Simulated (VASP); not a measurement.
# Ti8O17 (a cell with a defect) in VASP: a series of runs

Runs on Ti8O17 (a cell with a defect). Level: PBE. Tasks: single point.

All numbers are computed with VASP 6.6.1; they aren't measurements. Logs are shortened: lines on timing, memory, paths and dates and some standing lists are left out, and cuts for length are marked.

## 1. The cell of the first run

The cell holds a defect, 25 atoms: a = 7.597 Å, b = 7.597 Å, c = 5.545 Å, α = 110.03°, β = 110.03°, γ = 90.00°.

## 2. Single point, PBE

File INCAR:

```
PREC     = Accurate       # precision mode
ENCUT    = 520            # plane-wave cutoff, eV
EDIFF    = 1E-6           # SCF threshold, eV
ISMEAR   = -1             # smearing method
SIGMA    = 0.01           # smearing width, eV
LREAL    = False          # projectors in reciprocal space
LASPH    = True           # aspherical terms in the spheres
NELM     = 120            # most SCF steps
ALGO     = Normal         # electronic algorithm
ISIF     = 2              # what is computed and relaxed
LWAVE    = False          # write WAVECAR
LCHARG   = False          # write CHGCAR
GGA      = PE             # functional
NBANDS   = 117            # bands
NELECT   = 200.0        
GGA_COMPAT= False
```

File KPOINTS:

```
Automatic mesh
0
Gamma
  1 1 1
```

File POSCAR:

```
Ti8O17
1.0
    0.0000000000     -7.5970067500      0.0000000000
    7.5970067500      0.0000000000      0.0000000000
   -1.8992516900      1.8992516900      4.8515712600
Ti O
8 17
Direct
   -0.0067313132     -0.0142657280     -0.0195270759
    0.3752597071      0.1257474896      0.5052750683
    0.0376294591      0.5081276589     -0.0020991138
    0.3727982049      0.6350662357      0.5163162336
    0.5057667524      0.0084752369      0.0111504082
    0.8817889051      0.1237924744      0.5018930712
    0.4509999648      0.4944214084     -0.0093380057
    0.8540246325      0.6008384681      0.4436325645
    0.5262265164      0.2240014328      0.9309078972
    0.0974968388      0.0862637305      0.3986739339
    0.2722756143      0.0336905952      0.0952204915
    0.4012299175      0.3865613772      0.5808279110
    0.4956977708      0.7229302923      0.9112274690
    0.1125304543      0.5582596883      0.3985125429
    0.2951536702      0.6650544867      0.1694469597
    0.3662202982      0.9078759970      0.6262377356
    0.9427628563      0.2011676221      0.8977060764
    0.5979899481      0.0770913718      0.4165407229
    0.7749937088     -0.0029975704      0.0926693592
    0.8809459311      0.3824169545      0.5668444000
    0.9799000258      0.7131186385      0.8877070477
    0.5925910564      0.5710309861      0.3900721846
    0.7897475333      0.5238493886      0.0749612817
    0.8972873642      0.8751137627      0.5706780034
    0.2210391775      0.3554702809      0.8914769604
```

Potentials or basis: VASP PAW PBE potentials, release 64 (Ti_sv, O).

Started as:

```
$ cat potpaw_PBE.64/Ti_sv/POTCAR potpaw_PBE.64/O/POTCAR > POTCAR
$ mpirun -np 1 vasp_gam > vasp.out
```

OUTCAR:

```text
PREC = Accurate
   ENCUT = 520
   EDIFF = 1E-6
   ISMEAR = -1
   LREAL = False
   LASPH = True
   NELM = 120
   ISIF = 2
   GGA = PE
   NELECT = 200.0

 ion  position               nearest neighbor table
   1  0.993  0.986  0.980-  17 1.85  21 1.95  19 1.95  11 1.99  24 1.99  10 2.03
   2  0.375  0.126  0.505-  12 1.87  18 1.92  10 1.98  11 1.99  16 2.00   9 2.09
   3  0.038  0.508  0.998-  21 1.86  25 1.93  14 1.99  15 2.03  23 2.06  20 2.13  17 2.26
   4  0.373  0.635  0.516-  14 1.88  15 1.90  13 1.93  16 1.96  22 2.02  12 2.04
   5  0.506  0.008  0.011-   9 1.86  16 1.90  19 1.95  11 1.98  18 1.98  13 2.04
   6  0.882  0.124  0.502-  20 1.87  10 1.90  17 1.95  19 1.99  18 2.05  24 2.05
   7  0.451  0.494  0.991-  25 1.85  22 1.97  13 1.99  15 2.00  12 2.03   9 2.08
   8  0.854  0.601  0.444-  23 1.80  22 1.91  24 1.94  20 1.99  14 2.07  21 2.16
   9  0.526  0.224  0.931-   5 1.86   7 2.08   2 2.09
  10  0.097  0.086  0.399-   6 1.90   2 1.98   1 2.03
  11  0.272  0.034  0.095-   5 1.98   1 1.99   2 1.99
  12  0.401  0.387  0.581-   2 1.87   7 2.03   4 2.04
  13  0.496  0.723  0.911-   4 1.93   7 1.99   5 2.04
  14  0.113  0.558  0.399-   4 1.88   3 1.99   8 2.07
  15  0.295  0.665  0.169-   4 1.90   7 2.00   3 2.03
  16  0.366  0.908  0.626-   5 1.90   4 1.96   2 2.00
  17  0.943  0.201  0.898-   1 1.85   6 1.95   3 2.26
  18  0.598  0.077  0.417-   2 1.92   5 1.98   6 2.05
  19  0.775  0.997  0.093-   5 1.95   1 1.95   6 1.99
  20  0.881  0.382  0.567-   6 1.87   8 1.99   3 2.13
  21  0.980  0.713  0.888-   3 1.86   1 1.95   8 2.16
  22  0.593  0.571  0.390-   8 1.91   7 1.97   4 2.02
  23  0.790  0.524  0.075-   8 1.80   3 2.06
  24  0.897  0.875  0.571-   8 1.94   1 1.99   6 2.05
  25  0.221  0.355  0.891-   7 1.85   3 1.93

  LATTYP: Found a base centered monoclinic cell.
 ALAT       =    10.7437899793
 B/A-ratio  =     1.0000000000
 C/A-ratio  =     0.5161543360
 COS(beta)  =    -0.4843512549

  Lattice vectors:

 A1 = (   0.0000000000,  -7.5970067500,   0.0000000000)
 A2 = (   7.5970067500,   0.0000000000,   0.0000000000)
 A3 = (  -1.8992516900,   1.8992516900,   4.8515712600)

Analysis of symmetry for initial positions (statically):
=====================================================================
 Subroutine PRICEL returns:
 Original cell was already a primitive cell.

 Routine SETGRP: Setting up the symmetry group for a
 base centered monoclinic supercell.

 Subroutine GETGRP returns: Found  1 space group operations
 (whereof  1 operations were pure point group operations)
 out of a pool of  4 trial point group operations.

The static configuration has the point symmetry C_1 .

Analysis of symmetry for dynamics (positions and initial velocities):
=====================================================================
 Subroutine PRICEL returns:
 Original cell was already a primitive cell.

 Routine SETGRP: Setting up the symmetry group for a
 base centered monoclinic supercell.

 Subroutine GETGRP returns: Found  1 space group operations
 (whereof  1 operations were pure point group operations)
 out of a pool of  4 trial point group operations.

The dynamic configuration has the point symmetry C_1 .

 Subroutine INISYM returns: Found  1 space group operations
 (whereof  1 operations are pure point group operations),
 and found     1 'primitive' translations

----------------------------------------------------------------------------------------

                                     Primitive cell

  volume of cell :     280.0061

  direct lattice vectors                    reciprocal lattice vectors
     0.000000000 -7.597006750  0.000000000     0.000000000 -0.131630790  0.051529698
     7.597006750  0.000000000  0.000000000     0.131630790  0.000000000  0.051529698
    -1.899251690  1.899251690  4.851571260     0.000000000  0.000000000  0.206118790

  length of vectors
     7.597006750  7.597006750  5.545453783     0.141357613  0.141357613  0.206118790

  position of ions in fractional coordinates (direct lattice)
     0.993268687  0.985734272  0.980472924
     0.375259707  0.125747490  0.505275068
     0.037629459  0.508127659  0.997900886
     0.372798205  0.635066236  0.516316234
     0.505766752  0.008475237  0.011150408
     0.881788905  0.123792474  0.501893071
[... 17 lines left out ...]
     0.897287364  0.875113763  0.570678003
     0.221039178  0.355470281  0.891476960

  ion indices of the primitive-cell ions
   primitive index   ion index
                 1           1
                 2           2
                 3           3
                 4           4
                 5           5
                 6           6
[... 17 lines left out ...]
                24          24
                25          25

----------------------------------------------------------------------------------------

 KPOINTS: Automatic mesh

Automatic generation of k-mesh.
 Grid dimensions read from file:
 generate k-points for:    1    1    1

 Generating k-lattice:

  Cartesian coordinates                     Fractional coordinates (reciprocal lattice)
     0.000000000 -0.131630790  0.051529698     1.000000000  0.000000000  0.000000000
     0.131630790  0.000000000  0.051529698     0.000000000  1.000000000  0.000000000
     0.000000000  0.000000000  0.206118790     0.000000000  0.000000000  1.000000000

  Length of vectors
     0.141357613  0.141357613  0.206118790

  Shift w.r.t. Gamma in fractional coordinates (k-lattice)
     0.000000000  0.000000000  0.000000000

 Subroutine IBZKPT returns following result:
 ===========================================

 Found      1 irreducible k-points:

 Following reciprocal coordinates:
            Coordinates               Weight
  0.000000  0.000000  0.000000      1.000000
   k-points           NKPTS =      1   k-points in BZ     NKDIM =      1   number of bands    NBANDS=    117
   number of dos      NEDOS =    301   number of ions     NIONS =     25
   total plane-waves  NPLWV = 151200
   dimension x,y,z NGX =    60 NGY =   60 NGZ =   42
   dimension x,y,z NGXF=   120 NGYF=  120 NGZF=   84
   ions per type =               8  17
   NGX,Y,Z   is equivalent  to a cutoff of  13.13, 13.13, 12.59 a.u.
   NGXF,Y,Z  is equivalent  to a cutoff of  26.26, 26.26, 25.18 a.u.
 SYSTEM =  unknown system
   PREC   = accura    normal or accurate (medium, high low for compatibility)
   ISTART =      0    job   : 0-new  1-cont  2-samecut
   ICHARG =      2    charge: 1-file 2-atom 10-const
   ISPIN  =      1    spin polarized calculation?
   LNONCOLLINEAR =      F non collinear calculations
   LSORBIT =      F    spin-orbit coupling
   LASPH  =      T    aspherical Exc in radial PAW
   ENCUT  =  520.0 eV  38.22 Ry    6.18 a.u.  14.13 14.13 10.31*2*pi/ulx,y,z
   NELM   =    120;   NELMIN=  2; NELMDL= -5     # of ELM steps
   EDIFF  = 0.1E-05   stopping-criterion for ELM
   LREAL  =      F    real-space projection
   EDIFFG = 0.1E-04   stopping-criterion for IOM
   NSW    =      0    number of steps for IOM
   IBRION =     -1    ionic relax: 0-MD 1-quasi-New 2-CG
   NFREE  =      0    steps in history (QN), initial steepest desc. (CG)
   ISIF   =      2    stress and relaxation
   ISYM   =      2    0-nonsym 1-usesym 2-fastsym
   POTIM  = 0.5000    time-step for ionic-motion
   TEBEG  =    0.0;   TEEND  =   0.0 temperature during run
   PSTRESS=    0.0 pullay stress
   NELECT =     200.0000    total number of electrons
   NUPDOWN=      -1.0000    fix difference up-down
   EMIN   =  10.00;   EMAX   =-10.00  energy-range for DOS
   EFERMI =   0.00;   METHOD = LEGACY
   ISMEAR =    -1;   SIGMA  =   0.01  broadening in eV -4-tet -1-fermi 0-gaus
   EFERMI_NEDOS =   21; number of points for ismear=-14 and -15
   IALGO  =     38    algorithm
   IMIX   =      4    mixing-type and parameters
     AMIX     =   0.40;   BMIX     =  1.00
     AMIX_MAG =   1.60;   BMIX_MAG =  1.00
  volume/ion in A,a.u.               =      11.20        75.58
  Fermi-wavevector in a.u.,A,eV,Ry     =   1.463398  2.765421 29.137321  2.141533
  Thomas-Fermi vector in A             =   2.579497
   LORBIT       =      0    0 simple, 1 ext, 2 COOP (PROOUT), +10 PAW based schemes
   GGA     = PE    functional components
   LHFCALC =     F    Hartree Fock is set to
   AEXX    =    0.0000 exact exchange contribution
   IVDW    =     0    specifies the selected vdW correction
   LEPSILON=     F    determine dielectric tensor
   LRPA    =     F    only Hartree local field effects (RPA)
 non-spin polarized calculation
  energy-cutoff  :      520.00
  volume of cell :      280.01
 maximum number of plane-waves:      3769
 NGX is ok and might be reduce to    60

 number of electron     200.0000000 magnetization

 Free energy of the ion-electron system (eV)
  ---------------------------------------------------
  ext. energy  EPLUGINS =         0.00000000
  ---------------------------------------------------
  free energy    TOTEN  =      -209.24316305 eV

  energy without entropy =     -209.24316305  energy(sigma->0) =     -209.24316305

 E-fermi :   4.1566     XC(G=0): -10.9087

 val. band max:        3.8179947113   @ k =   0.0000   0.0000   0.0000
 cond. band min:       6.0881102942   @ k =   0.0000   0.0000   0.0000
 fundamental gap:      2.2701155829
 Fermi energy:         4.1565775702

 k-point     1 :       0.0000    0.0000    0.0000
  band No.  band energies     occupation
      1     -52.9753      2.00000
      2     -52.8568      2.00000
      3     -52.7999      2.00000
      4     -52.6712      2.00000
      5     -52.6638      2.00000
      6     -52.6466      2.00000
[... 104 lines left out ...]
    111       7.2606      0.00000
    112       7.3604      0.00000
 [bands above 112 left out]

------------------------ aborting loop because EDIFF is reached ----------------------------------------

  FORCE on cell =-STRESS in cart. coord.  units (eV):
  Direction    XX          YY          ZZ          XY          YZ          ZX
  --------------------------------------------------------------------------------------
  -------------------------------------------------------------------------------------
  Total       17.7751169     15.7718309     35.4491123      1.2738226     -2.7098963     -0.3249734
  in kB      101.7081158     90.2454375    202.8376205      7.2887338    -15.5058584     -1.8594775
  external PRESSURE =     131.5970579 kB  Pullay stress =       0.0000000 kB

 VOLUME and BASIS-vectors are now :
 -----------------------------------------------------------------------------
  energy-cutoff  :      520.00
  volume of cell :      280.01
      direct lattice vectors                 reciprocal lattice vectors
     0.000000000 -7.597006750  0.000000000     0.000000000 -0.131630790  0.051529698
     7.597006750  0.000000000  0.000000000     0.131630790  0.000000000  0.051529698
    -1.899251690  1.899251690  4.851571260     0.000000000  0.000000000  0.206118790

 POSITION                                       TOTAL-FORCE (eV/Angst)
 -----------------------------------------------------------------------------------
      5.62647     -5.68370      4.75683        -0.025211     -0.025762     -0.007309
     -0.00434     -1.89121      2.45138        -0.016312      0.026860      0.014911
      1.96498      1.60939      4.84139        -0.051215      0.069019     -0.012926
      3.84399     -1.85154      2.50495        -0.031400     -0.028750      0.022078
      0.04321     -3.82114      0.05410        -0.042512      0.005733      0.025434
     -0.01277     -5.74574      2.43497        -0.023295      0.015374      0.013654
[... 17 lines left out ...]
      5.56438     -5.73284      2.76869         0.026618      0.001995     -0.008374
      1.00737      0.01390      4.32506        -0.072370      0.012442     -0.042253
 -----------------------------------------------------------------------------------
    total drift:                                0.000684     -0.001325      0.001402

  FREE ENERGIE OF THE ION-ELECTRON SYSTEM (eV)
  ---------------------------------------------------
  free  energy   TOTEN  =      -209.2431630481 eV

  energy  without entropy=     -209.2431630481  energy(sigma->0) =     -209.24316305
```

Run time: 95 s. Hardware: 1 thread of Intel Xeon 8481C, shared host; peak memory 0.37 GiB.

Results:

| Quantity | Value |
| --- | --- |
| Free energy | -209.2432 eV |
| Largest force | 0.101 eV/Å |

Forces on the atoms (eV/Å):
```
Ti  -0.025 -0.026 -0.007
Ti  -0.016  0.027  0.015
Ti  -0.051  0.069 -0.013
Ti  -0.031 -0.029  0.022
Ti  -0.043  0.006  0.025
Ti  -0.023  0.015  0.014
Ti   0.019 -0.099  0.008
Ti  -0.008 -0.018  0.064
O    0.053 -0.010  0.006
O   -0.004 -0.023  0.012
O    0.001  0.005 -0.020
O    0.023  0.001 -0.014
O    0.002 -0.013  0.048
O   -0.012  0.044  0.017
O    0.060 -0.015 -0.034
O    0.015  0.016 -0.035
O    0.050  0.014  0.026
O   -0.007 -0.025  0.010
O   -0.005  0.012 -0.017
O    0.012  0.000  0.002
O    0.036  0.003 -0.007
O   -0.007  0.021  0.015
O    0.009  0.011 -0.087
O    0.027  0.002 -0.008
O   -0.072  0.012 -0.042
```

Caveat: the k points lie up to 1.28 Å⁻¹ apart, too coarse for converged energies, forces and pressures; the cell carries a net charge on a neutralising background, which shifts energy and pressure; the cell is charged against a uniform background, so pressure and absolute levels hang on convention.

## 3. Single point, PBE

File INCAR:

```
SYSTEM = Ti8O17
  PREC = Accurate
  ENCUT = 520
  EDIFF = 1E-6
  ISMEAR = -1
  SIGMA = 0.01
  LREAL = .FALSE.
  LASPH = .TRUE.
  NELM = 120
  ALGO = Normal
  ISIF = 2
  LWAVE = .FALSE.
  LCHARG = .TRUE.
  GGA = PE
  LELF = .TRUE.
  LVHAR = .TRUE.
  NBANDS = 117
  GGA_COMPAT = .FALSE.
```

File KPOINTS:

```
regular mesh
0
G
  1 1 1
  0 0 0
```

File POSCAR:

```
Ti8O17
1.0
    0.0000000000     -7.5970067500      0.0000000000
    7.5970067500      0.0000000000      0.0000000000
   -1.8992516900      1.8992516900      4.8515712600
Ti O
8 17
Direct
    0.0191662674      0.0050554918      0.0111192368
    0.3839637425      0.1171254725      0.5065640602
    0.0128727287      0.5072887329      0.0101582559
    0.3858240536      0.6205759863      0.5012710877
    0.5143404985      0.0024130387      0.0018094843
    0.8793630696      0.1146915325      0.5048863824
    0.5090117650      0.5048665024      0.0070865432
    0.8810358194      0.6287691488      0.4987504658
    0.5030931442      0.2261980430      0.9139454027
    0.1143346361      0.0769420054      0.4065980477
    0.2859276147      0.0311816338      0.0921407172
    0.3929966154      0.3965833936      0.5903736260
    0.5094797248      0.7237006793      0.9145073652
    0.1141997700      0.6287150441      0.4038310414
    0.2867314842      0.5010319919      0.0931580612
    0.3941778910      0.8970412764      0.6017870808
    0.9980391402      0.2241492579      0.9074565882
    0.6063248487      0.0739984368      0.4105775866
    0.7875704579      0.0410162158      0.1033022995
    0.8097845087      0.3984481405      0.5983440033
    0.9911499883      0.7271652492      0.9132431228
    0.6063161667      0.6334290898      0.4108005532
    0.7873125343      0.4996387874      0.1082237042
    0.9018968650      0.8944943433      0.5870027095
   -0.0006537814      0.4011449231      0.5896324438
```

Potentials or basis: VASP PAW PBE potentials, release 64 (Ti_sv, O).

Started as:

```
$ cat potpaw_PBE.64/Ti_sv/POTCAR potpaw_PBE.64/O/POTCAR > POTCAR
$ mpirun -np 1 vasp_gam > vasp.out
```

Run time: 1.9 min. Hardware: 1 thread of Intel Xeon 8481C, shared host; peak memory 0.37 GiB.

Results (log left out):

* Free energy: -219.9225 eV
* Pressure: 1.6 GPa
* Largest force: 0.325 eV/Å

Forces on the atoms (eV/Å):
```
Ti  -0.008  0.012 -0.018
Ti   0.025 -0.004  0.010
Ti  -0.018  0.006  0.004
Ti   0.010  0.011  0.003
Ti  -0.011  0.006  0.001
Ti   0.018 -0.016  0.000
Ti  -0.035 -0.021 -0.014
Ti   0.006 -0.005  0.009
O    0.011 -0.005  0.025
O   -0.011  0.027  0.029
O    0.004 -0.015 -0.020
O   -0.026  0.007 -0.017
O    0.041 -0.011  0.019
O    0.009  0.008  0.037
O   -0.012  0.024 -0.020
O   -0.020  0.003 -0.024
O    0.024 -0.005  0.024
O   -0.008 -0.008  0.011
O    0.009 -0.006 -0.027
O   -0.013  0.325 -0.009
O    0.016 -0.003  0.011
O    0.014 -0.017  0.028
O   -0.012  0.005 -0.034
O   -0.005  0.006 -0.004
O   -0.006 -0.324 -0.023
```

Stress tensor (GPa, compression positive):
```
-1.33 -0.05 -0.23
-0.05 -1.80 -1.65
-0.23 -1.65  8.06
```

Levels at points of the mesh, in eV from the Fermi level:
```tsv
k point	band 96	band 97	band 98	band 99	band 100	band 101	band 102	band 103
(0.00, 0.00, 0.00)	-0.78	-0.72	-0.49	-0.39	2.32	2.60	2.80	2.85
```

Caveat: the k points lie up to 1.28 Å⁻¹ apart, too coarse for converged energies, forces and pressures.
